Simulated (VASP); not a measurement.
# Er5Br (P6/mmm) in VASP: notebook

Runs on Er5Br. Level: PBE. Tasks: single point, relaxation of cell and atoms.

All numbers are computed with VASP 6.6.1; they aren't measurements. Logs are shortened: lines on timing, memory, paths and dates and some standing lists are left out, and cuts for length are marked.

### 1 The cell of the first run

It takes space group P6/mmm (No. 191, hexagonal). The conventional cell has a = 5.852 Å, b = 5.852 Å, c = 6.236 Å, α = 90.00°, β = 90.00°, γ = 120.00°. Within 4.1 Å of Er (site symmetry -6m2) lie 5 Er at 3.12 to 3.38 Å and 3 Br at 3.38 Å. Within 4.1 Å of Er (site symmetry -6m2) lie 8 Er at 3.12 to 3.38 Å. Within 4.1 Å of Er (site symmetry 6/mmm) lie 2 Br at 3.12 Å and 6 Er at 3.38 Å. Br (site symmetry 6/mmm) has 8 Er at 3.12 to 3.38 Å within 4.1 Å.

The cell was generated, and may not be a known phase.

### 2 Single point, PBE

INCAR

```
PREC = Accurate
ENCUT = 500
EDIFF = 1E-6
ISMEAR = 0
SIGMA = 0.1
LREAL = False
LASPH = True
NELM = 200
ALGO = Normal
ISIF = 2
LWAVE = False
LCHARG = False
GGA = PE
NBANDS = 35
GGA_COMPAT = False
LMAXMIX = 6
```

KPOINTS

```
regular mesh
0
Gamma
  6 6 6
```

POSCAR

```
Er5Br
1.0
    5.8524816295      0.0000000000      0.0000000000
   -2.9262408147      5.0683977663      0.0000000000
    0.0000000000      0.0000000000      6.2358400753
Er Br
5 1
Direct
    0.3333333333      0.6666666667      0.0000000000
    0.6666666667      0.3333333333      0.0000000000
    0.3333333333      0.6666666667      0.5000000000
    0.6666666667      0.3333333333      0.5000000000
    0.0000000000      0.0000000000      0.5000000000
    0.0000000000      0.0000000000      0.0000000000
```

Potentials or basis: VASP PAW PBE potentials, release 64 (Er_3, Br), 4f in core.

Launch:

```sh
$ cat potpaw_PBE.64/Er_3/POTCAR potpaw_PBE.64/Br/POTCAR > POTCAR
$ mpirun -np 1 vasp_std > vasp.out
```

OUTCAR:

```text
PREC = Accurate
   ENCUT = 500
   EDIFF = 1E-6
   ISMEAR = 0
   LREAL = False
   LASPH = True
   NELM = 200
   ISIF = 2
   GGA = PE

 ion  position               nearest neighbor table
   1  0.333  0.667  0.000-   3 3.12   3 3.12   2 3.38   2 3.38   2 3.38
   2  0.667  0.333  0.000-   4 3.12   4 3.12   1 3.38   1 3.38   1 3.38
   3  0.333  0.667  0.500-   1 3.12   1 3.12   5 3.38   4 3.38   4 3.38   5 3.38   5 3.38   4 3.38

   4  0.667  0.333  0.500-   2 3.12   2 3.12   5 3.38   3 3.38   3 3.38   5 3.38   5 3.38   3 3.38

   5  0.000  0.000  0.500-   6 3.12   6 3.12   3 3.38   4 3.38   3 3.38   4 3.38   4 3.38   3 3.38

   6  0.000  0.000  0.000-   5 3.12   5 3.12

  LATTYP: Found a hexagonal cell.
 ALAT       =     5.8524816295
 C/A-ratio  =     1.0655035710

  Lattice vectors:

 A1 = (   5.8524816295,   0.0000000000,   0.0000000000)
 A2 = (  -2.9262408147,   5.0683977663,   0.0000000000)
 A3 = (   0.0000000000,   0.0000000000,   6.2358400753)

Analysis of symmetry for initial positions (statically):
=====================================================================
 Subroutine PRICEL returns:
 Original cell was already a primitive cell.

 Routine SETGRP: Setting up the symmetry group for a
 hexagonal supercell.

 Subroutine GETGRP returns: Found 24 space group operations
 (whereof 24 operations were pure point group operations)
 out of a pool of 24 trial point group operations.

The static configuration has the point symmetry D_6h.

Analysis of symmetry for dynamics (positions and initial velocities):
=====================================================================
 Subroutine PRICEL returns:
 Original cell was already a primitive cell.

 Routine SETGRP: Setting up the symmetry group for a
 hexagonal supercell.

 Subroutine GETGRP returns: Found 24 space group operations
 (whereof 24 operations were pure point group operations)
 out of a pool of 24 trial point group operations.

The dynamic configuration has the point symmetry D_6h.

 Subroutine INISYM returns: Found 24 space group operations
 (whereof 24 operations are pure point group operations),
 and found     1 'primitive' translations

----------------------------------------------------------------------------------------

                                     Primitive cell

  volume of cell :     184.9719

  direct lattice vectors                    reciprocal lattice vectors
     5.852481629  0.000000000  0.000000000     0.170867687  0.098650505  0.000000000
    -2.926240815  5.068397766  0.000000000     0.000000000  0.197301010  0.000000000
     0.000000000  0.000000000  6.235840075     0.000000000  0.000000000  0.160363317

  length of vectors
     5.852481629  5.852481629  6.235840075     0.197301010  0.197301010  0.160363317

  position of ions in fractional coordinates (direct lattice)
     0.333333333  0.666666667  0.000000000
     0.666666667  0.333333333  0.000000000
     0.333333333  0.666666667  0.500000000
     0.666666667  0.333333333  0.500000000
     0.000000000  0.000000000  0.500000000
     0.000000000  0.000000000  0.000000000

  ion indices of the primitive-cell ions
   primitive index   ion index
                 1           1
                 2           2
                 3           3
                 4           4
                 5           5
                 6           6

----------------------------------------------------------------------------------------

 KPOINTS: regular mesh

Automatic generation of k-mesh.
 Grid dimensions read from file:
 generate k-points for:    6    6    6

 Generating k-lattice:

  Cartesian coordinates                     Fractional coordinates (reciprocal lattice)
     0.028477948  0.016441751  0.000000000     0.166666667 -0.000000000  0.000000000
     0.000000000  0.032883502  0.000000000     0.000000000  0.166666667  0.000000000
     0.000000000  0.000000000  0.026727220     0.000000000  0.000000000  0.166666667

  Length of vectors
     0.032883502  0.032883502  0.026727220

  Shift w.r.t. Gamma in fractional coordinates (k-lattice)
     0.000000000  0.000000000  0.000000000

 Subroutine IBZKPT returns following result:
 ===========================================

 Found     28 irreducible k-points:

 Following reciprocal coordinates:
            Coordinates               Weight
  0.000000  0.000000  0.000000      1.000000
  0.166667 -0.000000  0.000000      6.000000
  0.333333 -0.000000  0.000000      6.000000
  0.500000 -0.000000  0.000000      3.000000
  0.166667  0.166667  0.000000      6.000000
  0.333333  0.166667  0.000000     12.000000
[... 16 lines left out ...]
  0.166667 -0.000000  0.500000      6.000000
  0.333333 -0.000000  0.500000      6.000000
 [... further k-points ...]
   k-points           NKPTS =     28   k-points in BZ     NKDIM =     28   number of bands    NBANDS=     35
   number of dos      NEDOS =    301   number of ions     NIONS =      6
   total plane-waves  NPLWV = 110592
   dimension x,y,z NGX =    48 NGY =   48 NGZ =   48
   dimension x,y,z NGXF=    96 NGYF=   96 NGZF=   96
   ions per type =               5   1
   NGX,Y,Z   is equivalent  to a cutoff of  13.63, 13.63, 12.80 a.u.
   NGXF,Y,Z  is equivalent  to a cutoff of  27.27, 27.27, 25.59 a.u.
 SYSTEM =  unknown system
   PREC   = accura    normal or accurate (medium, high low for compatibility)
   ISTART =      0    job   : 0-new  1-cont  2-samecut
   ICHARG =      2    charge: 1-file 2-atom 10-const
   ISPIN  =      1    spin polarized calculation?
   LNONCOLLINEAR =      F non collinear calculations
   LSORBIT =      F    spin-orbit coupling
   LASPH  =      T    aspherical Exc in radial PAW
   ENCUT  =  500.0 eV  36.75 Ry    6.06 a.u.  10.67 10.67 11.37*2*pi/ulx,y,z
   NELM   =    200;   NELMIN=  2; NELMDL= -5     # of ELM steps
   EDIFF  = 0.1E-05   stopping-criterion for ELM
   LREAL  =      F    real-space projection
[... 7 lines left out ...]
   TEBEG  =    0.0;   TEEND  =   0.0 temperature during run
   PSTRESS=    0.0 pullay stress
   NELECT =      52.0000    total number of electrons
   NUPDOWN=      -1.0000    fix difference up-down
   EMIN   =  10.00;   EMAX   =-10.00  energy-range for DOS
   EFERMI =   0.00;   METHOD = LEGACY
   ISMEAR =     0;   SIGMA  =   0.10  broadening in eV -4-tet -1-fermi 0-gaus
   EFERMI_NEDOS =   21; number of points for ismear=-14 and -15
   IALGO  =     38    algorithm
   IMIX   =      4    mixing-type and parameters
     AMIX     =   0.40;   BMIX     =  1.00
     AMIX_MAG =   1.60;   BMIX_MAG =  1.00
  volume/ion in A,a.u.               =      30.83       208.04
  Fermi-wavevector in a.u.,A,eV,Ry     =   1.072443  2.026623 15.648510  1.150133
  Thomas-Fermi vector in A             =   2.208213
   LORBIT       =      0    0 simple, 1 ext, 2 COOP (PROOUT), +10 PAW based schemes
   GGA     = PE    functional components
   LHFCALC =     F    Hartree Fock is set to
   AEXX    =    0.0000 exact exchange contribution
   IVDW    =     0    specifies the selected vdW correction
   LEPSILON=     F    determine dielectric tensor
   LRPA    =     F    only Hartree local field effects (RPA)
 non-spin polarized calculation
 Gauss-broadening in eV      SIGMA  =   0.10
  energy-cutoff  :      500.00
  volume of cell :      184.97
 maximum number of plane-waves:      4763
 NGX is ok and might be reduce to    48
   NGX = 21   NGY = 21   NGZ = 23

 number of electron      51.9999997 magnetization

 Free energy of the ion-electron system (eV)
  ---------------------------------------------------
  ext. energy  EPLUGINS =         0.00000000
  ---------------------------------------------------
  free energy    TOTEN  =       -22.94911878 eV

  energy without entropy =      -22.88254940  energy(sigma->0) =      -22.91583409

 E-fermi :   3.2046     XC(G=0):  -9.6174

 val. band max:        3.1994468229   @ k =   0.3333   0.1667   0.3333
 cond. band min:       3.2073422004   @ k =   0.1667  -0.0000   0.0000
 fundamental gap:      0.0078953775
 Fermi energy:         3.2045907528

 k-point     1 :       0.0000    0.0000    0.0000
  band No.  band energies     occupation
      1     -22.3732      2.00000
      2     -22.3580      2.00000
      3     -22.3580      2.00000
      4     -22.2830      2.00000
      5     -22.1753      2.00000
      6     -22.0874      2.00000
[... 27 lines left out ...]
     34       4.8572      0.00000
     35       5.2832      0.00000

 k-point     2 :       0.1667   -0.0000    0.0000
  band No.  band energies     occupation
      1     -22.3670      2.00000
      2     -22.3650      2.00000
      3     -22.3451      2.00000
      4     -22.2880      2.00000
      5     -22.1762      2.00000
      6     -22.0918      2.00000
[... 27 lines left out ...]
     34       4.8037      0.00000
     35       5.2903      0.00000

 k-point     3 :       0.3333   -0.0000    0.0000
  band No.  band energies     occupation
      1     -22.3781      2.00000
      2     -22.3515      2.00000
      3     -22.3132      2.00000
      4     -22.3010      2.00000
      5     -22.1781      2.00000
      6     -22.1213      2.00000
[... 27 lines left out ...]
     34       5.0079      0.00000
     35       5.2411      0.00000
[... 723 lines left out ...]
 k-point    23 :       0.1667   -0.0000    0.5000
  band No.  band energies     occupation
      1     -22.3611      2.00000
      2     -22.3414      2.00000
      3     -22.1875      2.00000
      4     -22.1641      2.00000
      5     -22.1010      2.00000
      6     -22.0827      2.00000
[... 27 lines left out ...]
     34       5.3950      0.00000
     35       5.4459      0.00000

 k-point    24 :       0.3333   -0.0000    0.5000
  band No.  band energies     occupation
      1     -22.3732      2.00000
      2     -22.3106      2.00000
      3     -22.1857      2.00000
      4     -22.1539      2.00000
      5     -22.1172      2.00000
      6     -22.1121      2.00000
[... 27 lines left out ...]
     34       5.1801      0.00000
     35       5.4847      0.00000

 [... further k-points ...]

------------------------ aborting loop because EDIFF is reached ----------------------------------------

  FORCE on cell =-STRESS in cart. coord.  units (eV):
  Direction    XX          YY          ZZ          XY          YZ          ZX
  --------------------------------------------------------------------------------------
  -------------------------------------------------------------------------------------
  Total        0.2874737      0.2874737      0.2691452      0.0000000      0.0000000      0.0000000
  in kB        2.4900209      2.4900209      2.3312644      0.0000000      0.0000000      0.0000000
  external PRESSURE =       2.4371021 kB  Pullay stress =       0.0000000 kB

 VOLUME and BASIS-vectors are now :
 -----------------------------------------------------------------------------
  energy-cutoff  :      500.00
  volume of cell :      184.97
      direct lattice vectors                 reciprocal lattice vectors
     5.852481629  0.000000000  0.000000000     0.170867687  0.098650505  0.000000000
    -2.926240815  5.068397766  0.000000000     0.000000000  0.197301010  0.000000000
     0.000000000  0.000000000  6.235840075     0.000000000  0.000000000  0.160363317

 POSITION                                       TOTAL-FORCE (eV/Angst)
 -----------------------------------------------------------------------------------
     -0.00000      3.37893      0.00000         0.000000      0.000000      0.000000
      2.92624      1.68947      0.00000        -0.000000      0.000000      0.000000
     -0.00000      3.37893      3.11792        -0.000000     -0.000000      0.000000
      2.92624      1.68947      3.11792         0.000000      0.000000     -0.000000
      0.00000      0.00000      3.11792         0.000000      0.000000      0.000000
      0.00000      0.00000      0.00000         0.000000      0.000000      0.000000
 -----------------------------------------------------------------------------------
    total drift:                               -0.000000      0.000000      0.000000

  FREE ENERGIE OF THE ION-ELECTRON SYSTEM (eV)
  ---------------------------------------------------
  free  energy   TOTEN  =       -22.9491187786 eV

  energy  without entropy=      -22.8825493960  energy(sigma->0) =      -22.91583409
```

Run time: 4.9 min. Hardware: 1 thread of Intel Xeon Platinum 8375C at 2.90GHz (Ice Lake), shared host; peak memory 0.38 GiB.

Results:

* Free energy: -22.9491 eV
* Pressure: 0.2 GPa
* Band gap on the k mesh: zero (bands 26 and 27 overlap by 0.50 eV)

Caveat: spin-orbit coupling is left out, which moves the levels of the heavy elements; the 4f electrons are frozen in the core, so they carry no moment and show no levels; the run has no spin polarisation. Spin polarisation is off, so any magnetic state and its effect on volume and gap are missing.

(Continued in part 2 of 2.)
